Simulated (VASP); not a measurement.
# Hg4As3Pb (R-3m) in VASP: single point with PBE

Aim: the single point of Hg4As3Pb with PBE.

Program: VASP 6.6.1. These are calculated values, not measurements. Logs are shortened: lines on timing, memory, paths and dates and some standing lists are left out, and cuts for length are marked.

**1. The cell of the first run**

The structure is trigonal, space group R-3m (No. 166). The conventional cell has a = 4.381 Å, b = 4.381 Å, c = 36.172 Å, α = 90.00°, β = 90.00°, γ = 120.00°. Pb (site symmetry -3m) has 6 As at 3.44 Å and 6 Hg at 3.85 Å and 6 Pb at 4.38 Å within 4.5 Å. Within 3.4 Å of Hg (site symmetry 3m) lie 4 As at 2.59 to 3.13 Å and 3 Hg at 3.23 Å. Hg (site symmetry 3m) has 4 As at 2.58 to 2.77 Å and 6 Hg at 3.23 to 3.38 Å within 3.4 Å. As (site symmetry 3m) has 4 Hg at 2.58 to 2.59 Å and 3 Pb at 3.44 Å within 3.5 Å. As (site symmetry -3m) has 8 Hg at 2.77 to 3.13 Å within 3.6 Å.

**2. Single point, PBE**

File INCAR:

```
  ALGO = Normal
  EDIFF = 1E-7
  ENCUT = 520
  GGA = PE
  ISIF = 2
  ISMEAR = -1
  LASPH = True
  LCHARG = True
  LELF = True
  LREAL = False
  LVHAR = True
  LWAVE = False
  NBANDS = 48
  NELM = 60
  PREC = Accurate
  SIGMA = 0.1
```

File KPOINTS:

```
k-points
0
Gamma
  8 8 8
```

File POSCAR:

```
Hg4As3Pb
1.0
    4.3814190000      0.0000000000      0.0000000000
   -2.1907100000      3.7944230000      0.0000000000
   -2.1907100000      1.2648080000     12.0572540000
Pb Hg As
1 4 3
Direct
    0.5000000000      0.5000000000      0.5000000000
    0.0864700000      0.9135300000      0.2594100000
    0.9135300000      0.0864700000      0.7405900000
    0.3024200000      0.6975800000      0.9072600000
    0.6975800000      0.3024200000      0.0927400000
    0.2310000000      0.7690000000      0.6930000000
    0.7690000000      0.2310000000      0.3070000000
    0.0000000000      0.0000000000      0.0000000000
```

Potentials or basis: VASP PAW PBE potentials, release 64 (Pb_d, Hg, As).

Run with:

```sh
$ cat potpaw_PBE.64/Pb_d/POTCAR potpaw_PBE.64/Hg/POTCAR potpaw_PBE.64/As/POTCAR > POTCAR
$ mpirun -np 1 vasp_std > vasp.out
```

OUTCAR:

```text
EDIFF = 1E-7
   ENCUT = 520
   GGA = PE
   ISIF = 2
   ISMEAR = -1
   LASPH = True
   LREAL = False
   NELM = 60
   PREC = Accurate

 ion  position               nearest neighbor table
   1  0.500  0.500  0.500-   6 3.44   7 3.44   7 3.44   6 3.44   6 3.44   7 3.44   3 3.85   2 3.85
                             3 3.85   2 3.85   2 3.85   3 3.85
   2  0.086  0.914  0.259-   7 2.59   7 2.59   7 2.59   8 3.13   5 3.23   5 3.23   5 3.23   1 3.85
                             1 3.85   1 3.85
   3  0.914  0.086  0.741-   6 2.59   6 2.59   6 2.59   8 3.13   4 3.23   4 3.23   4 3.23   1 3.85
                             1 3.85   1 3.85
   4  0.302  0.698  0.907-   6 2.58   8 2.77   8 2.77   8 2.77   3 3.23   3 3.23   3 3.23   5 3.38
                             5 3.38   5 3.38
   5  0.698  0.302  0.093-   7 2.58   8 2.77   8 2.77   8 2.77   2 3.23   2 3.23   2 3.23   4 3.38
                             4 3.38   4 3.38
   6  0.231  0.769  0.693-   4 2.58   3 2.59   3 2.59   3 2.59   1 3.44   1 3.44   1 3.44
   7  0.769  0.231  0.307-   5 2.58   2 2.59   2 2.59   2 2.59   1 3.44   1 3.44   1 3.44
   8  0.000  0.000  0.000-   5 2.77   4 2.77   5 2.77   4 2.77   5 2.77   4 2.77   2 3.13   3 3.13

  LATTYP: Found a trigonal (rhomboedric) cell.
 ALAT       =    12.3197533904
 COS(alpha) =     0.9367593851

  Lattice vectors:

 A1 = (  -2.1907100000,   1.2648080000,  12.0572540000)
 A2 = (  -0.0000000000,  -2.5296150000,  12.0572540000)
 A3 = (   2.1907090000,   1.2648080000,  12.0572540000)

Analysis of symmetry for initial positions (statically):
=====================================================================
 Subroutine PRICEL returns:
 Original cell was already a primitive cell.

 Routine SETGRP: Setting up the symmetry group for a
 trigonal (rhombohedral) supercell.

 Subroutine GETGRP returns: Found 12 space group operations
 (whereof 12 operations were pure point group operations)
 out of a pool of 12 trial point group operations.

The static configuration has the point symmetry D_3d.

Analysis of symmetry for dynamics (positions and initial velocities):
=====================================================================
 Subroutine PRICEL returns:
 Original cell was already a primitive cell.

 Routine SETGRP: Setting up the symmetry group for a
 trigonal (rhombohedral) supercell.

 Subroutine GETGRP returns: Found 12 space group operations
 (whereof 12 operations were pure point group operations)
 out of a pool of 12 trial point group operations.

The dynamic configuration has the point symmetry D_3d.

 Subroutine INISYM returns: Found 12 space group operations
 (whereof 12 operations are pure point group operations),
 and found     1 'primitive' translations

----------------------------------------------------------------------------------------

                                     Primitive cell

  volume of cell :     200.4513

  direct lattice vectors                    reciprocal lattice vectors
     4.381419000  0.000000000  0.000000000     0.228236560  0.131772371  0.027645877
    -2.190710000  3.794423000  0.000000000     0.000000000  0.263544681 -0.027645882
    -2.190710000  1.264808000 12.057254000     0.000000000  0.000000000  0.082937624

  length of vectors
     4.381419000  4.381421711 12.319753390     0.264990905  0.264990743  0.082937624

  position of ions in fractional coordinates (direct lattice)
     0.500000000  0.500000000  0.500000000
     0.086470000  0.913530000  0.259410000
     0.913530000  0.086470000  0.740590000
     0.302420000  0.697580000  0.907260000
     0.697580000  0.302420000  0.092740000
     0.231000000  0.769000000  0.693000000
     0.769000000  0.231000000  0.307000000
     0.000000000  0.000000000  0.000000000

  ion indices of the primitive-cell ions
   primitive index   ion index
                 1           1
                 2           2
                 3           3
                 4           4
                 5           5
                 6           6
                 7           7
                 8           8

----------------------------------------------------------------------------------------

 KPOINTS: k-points

Automatic generation of k-mesh.
 Grid dimensions read from file:
 generate k-points for:    8    8    8

 Generating k-lattice:

  Cartesian coordinates                     Fractional coordinates (reciprocal lattice)
     0.028529570  0.016471546  0.003455735     0.125000000  0.000000000 -0.000000000
     0.000000000  0.032943085 -0.003455735     0.000000000  0.125000000  0.000000000
     0.000000000  0.000000000  0.010367203     0.000000000  0.000000000  0.125000000

  Length of vectors
     0.033123863  0.033123843  0.010367203

  Shift w.r.t. Gamma in fractional coordinates (k-lattice)
     0.000000000  0.000000000  0.000000000

 Subroutine IBZKPT returns following result:
 ===========================================

 Found     65 irreducible k-points:

 Following reciprocal coordinates:
            Coordinates               Weight
  0.000000  0.000000  0.000000      1.000000
  0.125000  0.000000 -0.000000      6.000000
  0.250000  0.000000 -0.000000      6.000000
  0.375000  0.000000 -0.000000      6.000000
  0.500000  0.000000 -0.000000      3.000000
  0.125000  0.125000 -0.000000      6.000000
[... 16 lines left out ...]
  0.125000  0.000000  0.125000      6.000000
  0.250000  0.000000  0.125000      6.000000
 [... further k-points ...]
   k-points           NKPTS =     65   k-points in BZ     NKDIM =     65   number of bands    NBANDS=     48
   number of dos      NEDOS =    301   number of ions     NIONS =      8
   total plane-waves  NPLWV = 124416
   dimension x,y,z NGX =    36 NGY =   36 NGZ =   96
   dimension x,y,z NGXF=    72 NGYF=   72 NGZF=  192
   ions per type =               1   4   3
   NGX,Y,Z   is equivalent  to a cutoff of  13.66, 13.66, 12.95 a.u.
   NGXF,Y,Z  is equivalent  to a cutoff of  27.32, 27.32, 25.91 a.u.
 SYSTEM =  unknown system
   PREC   = accura    normal or accurate (medium, high low for compatibility)
   ISTART =      0    job   : 0-new  1-cont  2-samecut
   ICHARG =      2    charge: 1-file 2-atom 10-const
   ISPIN  =      1    spin polarized calculation?
   LNONCOLLINEAR =      F non collinear calculations
   LSORBIT =      F    spin-orbit coupling
   LASPH  =      T    aspherical Exc in radial PAW
   ENCUT  =  520.0 eV  38.22 Ry    6.18 a.u.   8.15  8.15 22.91*2*pi/ulx,y,z
   NELM   =     60;   NELMIN=  2; NELMDL= -5     # of ELM steps
   EDIFF  = 0.1E-06   stopping-criterion for ELM
   LREAL  =      F    real-space projection
   EDIFFG = 0.1E-05   stopping-criterion for IOM
   NSW    =      0    number of steps for IOM
   IBRION =     -1    ionic relax: 0-MD 1-quasi-New 2-CG
   NFREE  =      0    steps in history (QN), initial steepest desc. (CG)
   ISIF   =      2    stress and relaxation
   ISYM   =      2    0-nonsym 1-usesym 2-fastsym
   POTIM  = 0.5000    time-step for ionic-motion
   TEBEG  =    0.0;   TEEND  =   0.0 temperature during run
   PSTRESS=    0.0 pullay stress
   NELECT =      77.0000    total number of electrons
   NUPDOWN=      -1.0000    fix difference up-down
   EMIN   =  10.00;   EMAX   =-10.00  energy-range for DOS
   EFERMI =   0.00;   METHOD = LEGACY
   ISMEAR =    -1;   SIGMA  =   0.10  broadening in eV -4-tet -1-fermi 0-gaus
   EFERMI_NEDOS =   21; number of points for ismear=-14 and -15
   IALGO  =     38    algorithm
   IMIX   =      4    mixing-type and parameters
     AMIX     =   0.40;   BMIX     =  1.00
     AMIX_MAG =   1.60;   BMIX_MAG =  1.00
  volume/ion in A,a.u.               =      25.06       169.09
  Fermi-wavevector in a.u.,A,eV,Ry     =   1.190060  2.248887 19.269144  1.416242
  Thomas-Fermi vector in A             =   2.326153
   LORBIT       =      0    0 simple, 1 ext, 2 COOP (PROOUT), +10 PAW based schemes
   GGA     = PE    functional components
   LHFCALC =     F    Hartree Fock is set to
   AEXX    =    0.0000 exact exchange contribution
   IVDW    =     0    specifies the selected vdW correction
   LEPSILON=     F    determine dielectric tensor
   LRPA    =     F    only Hartree local field effects (RPA)
 non-spin polarized calculation
  energy-cutoff  :      520.00
  volume of cell :      200.45
 maximum number of plane-waves:      5421
 NGX is ok and might be reduce to    36

 number of electron      77.0000008 magnetization

 Free energy of the ion-electron system (eV)
  ---------------------------------------------------
  ext. energy  EPLUGINS =         0.00000000
  ---------------------------------------------------
  free energy    TOTEN  =       -15.87728797 eV

  energy without entropy =      -15.77668434  energy(sigma->0) =      -15.82698616

 E-fermi :   4.0940     XC(G=0): -10.0096

 val. band max:        4.0744126663   @ k =   0.2500   0.0000  -0.0000
 cond. band min:       4.0988124283   @ k =   0.2500   0.0000   0.3750
 fundamental gap:      0.0243997620
 Fermi energy:         4.0940270862

 k-point     1 :       0.0000    0.0000    0.0000
  band No.  band energies     occupation
      1     -13.4747      2.00000
      2     -13.4553      2.00000
      3     -13.4553      2.00000
      4     -13.4539      2.00000
      5     -13.4539      2.00000
      6      -8.6399      2.00000
[... 40 lines left out ...]
     47       7.8768      0.00000
     48       8.5287      0.00000

 k-point     2 :       0.1250    0.0000   -0.0000
  band No.  band energies     occupation
      1     -13.4726      2.00000
      2     -13.4576      2.00000
      3     -13.4554      2.00000
      4     -13.4547      2.00000
      5     -13.4502      2.00000
      6      -8.5364      2.00000
[... 40 lines left out ...]
     47       8.0951      0.00000
     48       8.4110      0.00000

 k-point     3 :       0.2500    0.0000   -0.0000
  band No.  band energies     occupation
      1     -13.4695      2.00000
      2     -13.4644      2.00000
      3     -13.4567      2.00000
      4     -13.4537      2.00000
      5     -13.4403      2.00000
      6      -8.2619      2.00000
[... 40 lines left out ...]
     47       8.3613      0.00000
     48       8.8142      0.00000

 k-point     4 :       0.3750    0.0000   -0.0000
  band No.  band energies     occupation
      1     -13.4717      2.00000
      2     -13.4688      2.00000
      3     -13.4580      2.00000
      4     -13.4498      2.00000
      5     -13.4304      2.00000
      6      -7.9344      2.00000
[... 958 lines left out ...]
     47       7.8724      0.00000
     48       8.4188      0.00000

 k-point    23 :       0.1250    0.0000    0.1250
  band No.  band energies     occupation
      1     -13.4726      2.00000
      2     -13.4576      2.00000
      3     -13.4554      2.00000
      4     -13.4547      2.00000
      5     -13.4502      2.00000
      6      -8.5224      2.00000
[... 40 lines left out ...]
     47       8.0454      0.00000
     48       8.4691      0.00000

 k-point    24 :       0.2500    0.0000    0.1250
  band No.  band energies     occupation
      1     -13.4695      2.00000
      2     -13.4645      2.00000
      3     -13.4567      2.00000
      4     -13.4537      2.00000
      5     -13.4403      2.00000
      6      -8.2462      2.00000
[... 40 lines left out ...]
     47       8.5141      0.00000
     48       8.7284      0.00000

 [... further k-points ...]

------------------------ aborting loop because EDIFF is reached ----------------------------------------

  FORCE on cell =-STRESS in cart. coord.  units (eV):
  Direction    XX          YY          ZZ          XY          YZ          ZX
  --------------------------------------------------------------------------------------
  -------------------------------------------------------------------------------------
  Total        9.0811945      9.0812081     10.0284343     -0.0000012      0.0000003     -0.0000003
  in kB       72.5846222     72.5847309     80.1557675     -0.0000096      0.0000022     -0.0000022
  external PRESSURE =      75.1083735 kB  Pullay stress =       0.0000000 kB

 VOLUME and BASIS-vectors are now :
 -----------------------------------------------------------------------------
  energy-cutoff  :      520.00
  volume of cell :      200.45
      direct lattice vectors                 reciprocal lattice vectors
     4.381419000  0.000000000  0.000000000     0.228236560  0.131772371  0.027645877
    -2.190710000  3.794423000  0.000000000     0.000000000  0.263544681 -0.027645882
    -2.190710000  1.264808000 12.057254000     0.000000000  0.000000000  0.082937624

 POSITION                                       TOTAL-FORCE (eV/Angst)
 -----------------------------------------------------------------------------------
     -0.00000      2.52962      6.02863        -0.000000      0.000000     -0.000000
     -2.19071      3.79442      3.12777        -0.000000      0.000000      0.194916
      2.19071      1.26481      8.92948         0.000000     -0.000000     -0.194916
     -2.19071      3.79442     10.93906        -0.000000      0.000000      0.688223
      2.19071      1.26481      1.11819         0.000000     -0.000000     -0.688223
     -2.19071      3.79442      8.35568         0.000000     -0.000000     -1.939688
      2.19071      1.26481      3.70158        -0.000000      0.000000      1.939688
      0.00000      0.00000      0.00000        -0.000000      0.000000     -0.000000
 -----------------------------------------------------------------------------------
    total drift:                               -0.000000     -0.000000      0.000000

  FREE ENERGIE OF THE ION-ELECTRON SYSTEM (eV)
  ---------------------------------------------------
  free  energy   TOTEN  =       -15.8772879748 eV

  energy  without entropy=      -15.7766843442  energy(sigma->0) =      -15.82698616
```

Run time: 22 min. Hardware: 1 thread of Intel Xeon 8481C, shared host; peak memory 0.71 GiB.

What came out:

```yaml
Free_energy: -15.8773 eV
Pressure: 7.5 GPa
Largest_force: 1.940 eV/Å
Band_gap_on_the_k_mesh: zero (an odd number of electrons rules out a gap without spin polarisation)
```

Forces in eV/Å, atoms in the order of the input:
```
Pb   0.000  0.000  0.000
Hg   0.000  0.000  0.195
Hg   0.000  0.000 -0.195
Hg   0.000  0.000  0.688
Hg   0.000  0.000 -0.688
As   0.000  0.000 -1.940
As   0.000  0.000  1.940
As   0.000  0.000  0.000
```

Caveat: the cell stands under pressure; spin-orbit coupling is left out, which moves the levels of the heavy elements; forces of over 1 eV/Å act on the atoms, so gaps and moduli don't describe the material at rest.

The gap in the log of VASP goes by the Fermi energy; the results here count the filled bands.